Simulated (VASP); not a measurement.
# Ta2Al5 (R-3m) in VASP: single point with PBE

Aim: the single point of Ta2Al5 with PBE.

Everything below comes from runs of VASP 6.6.1. Logs are shortened: lines on timing, memory, paths and dates and some standing lists are left out, and cuts for length are marked.

### Step 1. The cell of the first run

Symmetry: R-3m, No. 166, trigonal system. The conventional cell has a = 4.540 Å, b = 4.540 Å, c = 19.536 Å, α = 90.00°, β = 90.00°, γ = 120.00°. Within 3.5 Å of Ta (site symmetry 3m) lie 1 Ta at 2.64 Å and 13 Al at 2.77 to 3.26 Å. Within 3.6 Å of Al (site symmetry -3m) lie 8 Al at 2.75 to 2.97 Å and 6 Ta at 3.26 Å. Al (site symmetry 3m) has 8 Al at 2.68 to 3.38 Å and 6 Ta at 2.82 to 3.07 Å within 3.5 Å. Al (site symmetry 3m) has 10 Al at 2.70 to 3.38 Å and 4 Ta at 2.77 to 2.84 Å within 3.6 Å.

The cell was generated, and may not be a known phase.

### Step 2. Single point, PBE

INCAR

```
PREC = Accurate
ENCUT = 500
EDIFF = 1E-6
ISMEAR = 0
SIGMA = 0.2
LREAL = F
LASPH = T
NELM = 120
ALGO = Normal
ISIF = 2
LWAVE = F
LCHARG = F
GGA = PE
NBANDS = 28
GGA_COMPAT = F
```

KPOINTS

```
regular mesh
0
Gamma
  4 4 4
```

POSCAR

```
Ta2Al5
1.0
    2.2701254713      1.3106575519      6.5119691624
   -2.2701254713      1.3106575519      6.5119691624
    0.0000000000     -2.6213151039      6.5119691624
Ta Al
2 5
Direct
    0.9323818971      0.9323818971      0.9323818971
    0.0676181029      0.0676181029      0.0676181029
    0.5000000000      0.5000000000      0.5000000000
    0.6521229734      0.6521229734      0.6521229734
    0.2094886253      0.2094886253      0.2094886253
    0.7905113747      0.7905113747      0.7905113747
    0.3478770266      0.3478770266      0.3478770266
```

Potentials or basis: VASP PAW PBE potentials, release 64 (Ta_pv, Al).

The run is started by

```
$ cat potpaw_PBE.64/Ta_pv/POTCAR potpaw_PBE.64/Al/POTCAR > POTCAR
$ mpirun -np 1 vasp_std > vasp.out
```

OUTCAR:

```text
PREC = Accurate
   ENCUT = 500
   EDIFF = 1E-6
   ISMEAR = 0
   LREAL = F
   LASPH = T
   NELM = 120
   ISIF = 2
   GGA = PE

 ion  position               nearest neighbor table
   1  0.932  0.932  0.932-   2 2.64   6 2.77   4 2.82   4 2.82   4 2.82   5 2.84   5 2.84   5 2.84
                             7 3.07   7 3.07   7 3.07   3 3.26   3 3.26   3 3.26
   2  0.068  0.068  0.068-   1 2.64   5 2.77   7 2.82   7 2.82   7 2.82   6 2.84   6 2.84   6 2.84
                             4 3.07   4 3.07   4 3.07   3 3.26   3 3.26   3 3.26
   3  0.500  0.500  0.500-   5 2.75   6 2.75   5 2.75   5 2.75   6 2.75   6 2.75   7 2.97   4 2.97
                             1 3.26   2 3.26   1 3.26   2 3.26   1 3.26   2 3.26
   4  0.652  0.652  0.652-   7 2.68   7 2.68   7 2.68   6 2.70   1 2.82   1 2.82   1 2.82   3 2.97
                             2 3.07   2 3.07   2 3.07
   5  0.209  0.209  0.209-   7 2.70   3 2.75   3 2.75   3 2.75   2 2.77   1 2.84   1 2.84   1 2.84
                             6 3.11   6 3.11   6 3.11
   6  0.791  0.791  0.791-   4 2.70   3 2.75   3 2.75   3 2.75   1 2.77   2 2.84   2 2.84   2 2.84
                             5 3.11   5 3.11   5 3.11
   7  0.348  0.348  0.348-   4 2.68   4 2.68   4 2.68   5 2.70   2 2.82   2 2.82   2 2.82   3 2.97
                             1 3.07   1 3.07   1 3.07

  LATTYP: Found a trigonal (rhomboedric) cell.
 ALAT       =     7.0197603411
 COS(alpha) =     0.7908368623

  Lattice vectors:

 A1 = (   2.2701254713,   1.3106575519,   6.5119691624)
 A2 = (  -2.2701254713,   1.3106575519,   6.5119691624)
 A3 = (   0.0000000000,  -2.6213151039,   6.5119691624)

Analysis of symmetry for initial positions (statically):
=====================================================================
 Subroutine PRICEL returns:
 Original cell was already a primitive cell.

 Routine SETGRP: Setting up the symmetry group for a
 trigonal (rhombohedral) supercell.

 Subroutine GETGRP returns: Found 12 space group operations
 (whereof 12 operations were pure point group operations)
 out of a pool of 12 trial point group operations.

The static configuration has the point symmetry D_3d.

Analysis of symmetry for dynamics (positions and initial velocities):
=====================================================================
 Subroutine PRICEL returns:
 Original cell was already a primitive cell.

 Routine SETGRP: Setting up the symmetry group for a
 trigonal (rhombohedral) supercell.

 Subroutine GETGRP returns: Found 12 space group operations
 (whereof 12 operations were pure point group operations)
 out of a pool of 12 trial point group operations.

The dynamic configuration has the point symmetry D_3d.

 Subroutine INISYM returns: Found 12 space group operations
 (whereof 12 operations are pure point group operations),
 and found     1 'primitive' translations

----------------------------------------------------------------------------------------

                                     Primitive cell

  volume of cell :     116.2526

  direct lattice vectors                    reciprocal lattice vectors
     2.270125471  1.310657552  6.511969162     0.220252143  0.127162634  0.051187794
    -2.270125471  1.310657552  6.511969162    -0.220252143  0.127162634  0.051187794
     0.000000000 -2.621315104  6.511969162     0.000000000 -0.254325268  0.051187794

  length of vectors
     7.019760341  7.019760341  7.019760341     0.259425389  0.259425389  0.259425389

  position of ions in fractional coordinates (direct lattice)
     0.932381897  0.932381897  0.932381897
     0.067618103  0.067618103  0.067618103
     0.500000000  0.500000000  0.500000000
     0.652122973  0.652122973  0.652122973
     0.209488625  0.209488625  0.209488625
     0.790511375  0.790511375  0.790511375
     0.347877027  0.347877027  0.347877027

  ion indices of the primitive-cell ions
   primitive index   ion index
                 1           1
                 2           2
                 3           3
                 4           4
                 5           5
                 6           6
                 7           7

----------------------------------------------------------------------------------------

 KPOINTS: regular mesh

Automatic generation of k-mesh.
 Grid dimensions read from file:
 generate k-points for:    4    4    4

 Generating k-lattice:

  Cartesian coordinates                     Fractional coordinates (reciprocal lattice)
     0.055063036  0.031790659  0.012796948     0.250000000  0.000000000  0.000000000
    -0.055063036  0.031790659  0.012796948     0.000000000  0.250000000  0.000000000
     0.000000000 -0.063581317  0.012796948    -0.000000000 -0.000000000  0.250000000

  Length of vectors
     0.064856347  0.064856347  0.064856347

  Shift w.r.t. Gamma in fractional coordinates (k-lattice)
     0.000000000  0.000000000  0.000000000

 Subroutine IBZKPT returns following result:
 ===========================================

 Found     13 irreducible k-points:

 Following reciprocal coordinates:
            Coordinates               Weight
  0.000000  0.000000  0.000000      1.000000
  0.250000  0.000000  0.000000      6.000000
  0.500000  0.000000  0.000000      3.000000
  0.250000  0.250000  0.000000      6.000000
  0.500000  0.250000 -0.000000     12.000000
 -0.250000  0.250000  0.000000      6.000000
  0.500000  0.500000  0.000000      3.000000
  0.250000  0.250000  0.250000      2.000000
  0.500000  0.250000  0.250000      6.000000
 -0.250000  0.250000  0.250000      6.000000
  0.500000  0.500000  0.250000      6.000000
 -0.250000  0.500000  0.250000      6.000000
  0.500000  0.500000  0.500000      1.000000
   k-points           NKPTS =     13   k-points in BZ     NKDIM =     13   number of bands    NBANDS=     28
   number of dos      NEDOS =    301   number of ions     NIONS =      7
   total plane-waves  NPLWV = 157464
   dimension x,y,z NGX =    54 NGY =   54 NGZ =   54
   dimension x,y,z NGXF=   108 NGYF=  108 NGZF=  108
   ions per type =               2   5
   NGX,Y,Z   is equivalent  to a cutoff of  12.79, 12.79, 12.79 a.u.
   NGXF,Y,Z  is equivalent  to a cutoff of  25.58, 25.58, 25.58 a.u.
 SYSTEM =  unknown system
   PREC   = accura    normal or accurate (medium, high low for compatibility)
   ISTART =      0    job   : 0-new  1-cont  2-samecut
   ICHARG =      2    charge: 1-file 2-atom 10-const
   ISPIN  =      1    spin polarized calculation?
   LNONCOLLINEAR =      F non collinear calculations
   LSORBIT =      F    spin-orbit coupling
   LASPH  =      T    aspherical Exc in radial PAW
   ENCUT  =  500.0 eV  36.75 Ry    6.06 a.u.  12.80 12.80 12.80*2*pi/ulx,y,z
   NELM   =    120;   NELMIN=  2; NELMDL= -5     # of ELM steps
   EDIFF  = 0.1E-05   stopping-criterion for ELM
   LREAL  =      F    real-space projection
[... 7 lines left out ...]
   TEBEG  =    0.0;   TEEND  =   0.0 temperature during run
   PSTRESS=    0.0 pullay stress
   NELECT =      37.0000    total number of electrons
   NUPDOWN=      -1.0000    fix difference up-down
   EMIN   =  10.00;   EMAX   =-10.00  energy-range for DOS
   EFERMI =   0.00;   METHOD = LEGACY
   ISMEAR =     0;   SIGMA  =   0.20  broadening in eV -4-tet -1-fermi 0-gaus
   EFERMI_NEDOS =   21; number of points for ismear=-14 and -15
   IALGO  =     38    algorithm
   IMIX   =      4    mixing-type and parameters
     AMIX     =   0.40;   BMIX     =  1.00
     AMIX_MAG =   1.60;   BMIX_MAG =  1.00
  volume/ion in A,a.u.               =      16.61       112.07
  Fermi-wavevector in a.u.,A,eV,Ry     =   1.117741  2.112224 16.998370  1.249345
  Thomas-Fermi vector in A             =   2.254366
   LORBIT       =      0    0 simple, 1 ext, 2 COOP (PROOUT), +10 PAW based schemes
   GGA     = PE    functional components
   LHFCALC =     F    Hartree Fock is set to
   AEXX    =    0.0000 exact exchange contribution
   IVDW    =     0    specifies the selected vdW correction
   LEPSILON=     F    determine dielectric tensor
   LRPA    =     F    only Hartree local field effects (RPA)
 non-spin polarized calculation
 Gauss-broadening in eV      SIGMA  =   0.20
  energy-cutoff  :      500.00
  volume of cell :      116.25
 maximum number of plane-waves:      2962
 NGX is ok and might be reduce to    54
   NGX = 25   NGY = 25   NGZ = 25

 number of electron      37.0000001 magnetization

 Free energy of the ion-electron system (eV)
  ---------------------------------------------------
  ext. energy  EPLUGINS =         0.00000000
  ---------------------------------------------------
  free energy    TOTEN  =       -41.74811641 eV

  energy without entropy =      -41.61999397  energy(sigma->0) =      -41.68405519

 E-fermi :   7.5162     XC(G=0): -11.0122

 val. band max:        7.4686702950   @ k =   0.2500   0.0000   0.0000
 cond. band min:       7.5442038529   @ k =   0.2500   0.0000   0.0000
 fundamental gap:      0.0755335579
 Fermi energy:         7.5161693746

 k-point     1 :       0.0000    0.0000    0.0000
  band No.  band energies     occupation
      1     -27.0703      2.00000
      2     -26.7497      2.00000
      3     -26.7497      2.00000
      4     -26.6538      2.00000
      5     -26.6538      2.00000
      6     -26.2926      2.00000
[... 20 lines left out ...]
     27      11.4428      0.00000
     28      11.4428      0.00000

 k-point     2 :       0.2500    0.0000    0.0000
  band No.  band energies     occupation
      1     -27.0688      2.00000
      2     -26.7552      2.00000
      3     -26.7509      2.00000
      4     -26.6577      2.00000
      5     -26.6550      2.00000
      6     -26.2930      2.00000
[... 20 lines left out ...]
     27      11.0651      0.00000
     28      11.5415      0.00000

 k-point     3 :       0.5000    0.0000    0.0000
  band No.  band energies     occupation
      1     -27.0673      2.00000
      2     -26.7608      2.00000
      3     -26.7521      2.00000
      4     -26.6616      2.00000
      5     -26.6561      2.00000
      6     -26.2935      2.00000
[... 20 lines left out ...]
     27      12.3814      0.00000
     28      12.9399      0.00000

 k-point     4 :       0.2500    0.2500    0.0000
  band No.  band energies     occupation
      1     -27.0681      2.00000
      2     -26.7550      2.00000
      3     -26.7513      2.00000
      4     -26.6580      2.00000
      5     -26.6545      2.00000
      6     -26.2939      2.00000
[... 20 lines left out ...]
     27      11.2930      0.00000
     28      11.8086      0.00000

 k-point     5 :       0.5000    0.2500   -0.0000
  band No.  band energies     occupation
      1     -27.0666      2.00000
      2     -26.7585      2.00000
      3     -26.7545      2.00000
      4     -26.6604      2.00000
      5     -26.6572      2.00000
      6     -26.2944      2.00000
[... 20 lines left out ...]
     27      11.7498      0.00000
     28      12.1113      0.00000

 k-point     6 :      -0.2500    0.2500    0.0000
  band No.  band energies     occupation
      1     -27.0673      2.00000
      2     -26.7586      2.00000
      3     -26.7542      2.00000
      4     -26.6603      2.00000
      5     -26.6575      2.00000
      6     -26.2935      2.00000
[... 122 lines left out ...]
      5     -26.6557      2.00000
      6     -26.2944      2.00000
[... 20 lines left out ...]
     27      12.1452      0.00000
     28      12.9399      0.00000

 k-point    11 :       0.5000    0.5000    0.2500
  band No.  band energies     occupation
      1     -27.0659      2.00000
      2     -26.7553      2.00000
      3     -26.7516      2.00000
      4     -26.6577      2.00000
      5     -26.6542      2.00000
      6     -26.2965      2.00000
[... 20 lines left out ...]
     27      11.1925      0.00000
     28      11.5562      0.00000

 k-point    12 :      -0.2500    0.5000    0.2500
  band No.  band energies     occupation
      1     -27.0659      2.00000
      2     -26.7584      2.00000
      3     -26.7548      2.00000
      4     -26.6605      2.00000
      5     -26.6569      2.00000
      6     -26.2952      2.00000
[... 20 lines left out ...]
     27      11.6701      0.00000
     28      12.2455      0.00000

 k-point    13 :       0.5000    0.5000    0.5000
  band No.  band energies     occupation
      1     -27.0659      2.00000
      2     -26.7503      2.00000
      3     -26.7503      2.00000
      4     -26.6532      2.00000
      5     -26.6532      2.00000
      6     -26.2978      2.00000
[... 20 lines left out ...]
     27      11.5146      0.00000
     28      12.7136      0.00000

------------------------ aborting loop because EDIFF is reached ----------------------------------------

  FORCE on cell =-STRESS in cart. coord.  units (eV):
  Direction    XX          YY          ZZ          XY          YZ          ZX
  --------------------------------------------------------------------------------------
  -------------------------------------------------------------------------------------
  Total        0.0495668      0.0495668      0.0669525      0.0000000     -0.0000000      0.0000000
  in kB        0.6831235      0.6831235      0.9227298      0.0000000     -0.0000000      0.0000000
  external PRESSURE =       0.7629922 kB  Pullay stress =       0.0000000 kB

 VOLUME and BASIS-vectors are now :
 -----------------------------------------------------------------------------
  energy-cutoff  :      500.00
  volume of cell :      116.25
      direct lattice vectors                 reciprocal lattice vectors
     2.270125471  1.310657552  6.511969162     0.220252143  0.127162634  0.051187794
    -2.270125471  1.310657552  6.511969162    -0.220252143  0.127162634  0.051187794
     0.000000000 -2.621315104  6.511969162     0.000000000 -0.254325268  0.051187794

 POSITION                                       TOTAL-FORCE (eV/Angst)
 -----------------------------------------------------------------------------------
      0.00000     -0.00000     18.21493        -0.000000      0.000000     -0.004453
      0.00000     -0.00000      1.32098        -0.000000     -0.000000      0.004453
      0.00000     -0.00000      9.76795         0.000000     -0.000000     -0.000000
      0.00000     -0.00000     12.73981        -0.000000     -0.000000      0.015938
      0.00000     -0.00000      4.09255        -0.000000      0.000000     -0.020899
      0.00000     -0.00000     15.44336        -0.000000     -0.000000      0.020899
      0.00000     -0.00000      6.79609        -0.000000      0.000000     -0.015938
 -----------------------------------------------------------------------------------
    total drift:                               -0.000000     -0.000000      0.000000

  FREE ENERGIE OF THE ION-ELECTRON SYSTEM (eV)
  ---------------------------------------------------
  free  energy   TOTEN  =       -41.7481164086 eV

  energy  without entropy=      -41.6199939685  energy(sigma->0) =      -41.68405519
```

It took 1.9 min on 1 thread of Intel Xeon 8481C, shared host; peak memory 0.39 GiB.

What came out:

- Free energy: -41.7481 eV
- Pressure: 0.1 GPa
- Largest force: 0.021 eV/Å
- Band gap on the k mesh: zero (an odd number of electrons rules out a gap without spin polarisation)

Forces on the atoms (eV/Å):
```
Ta   0.000  0.000 -0.004
Ta   0.000  0.000  0.004
Al   0.000  0.000  0.000
Al   0.000  0.000  0.016
Al   0.000  0.000 -0.021
Al   0.000  0.000  0.021
Al   0.000  0.000 -0.016
```

Caveat: the k points lie up to 0.41 Å⁻¹ apart, too coarse for converged energies and pressures of a metal; spin-orbit coupling is left out, which moves the levels of the heavy elements.

The gap in the log of VASP goes by the Fermi energy; the results here count the filled bands.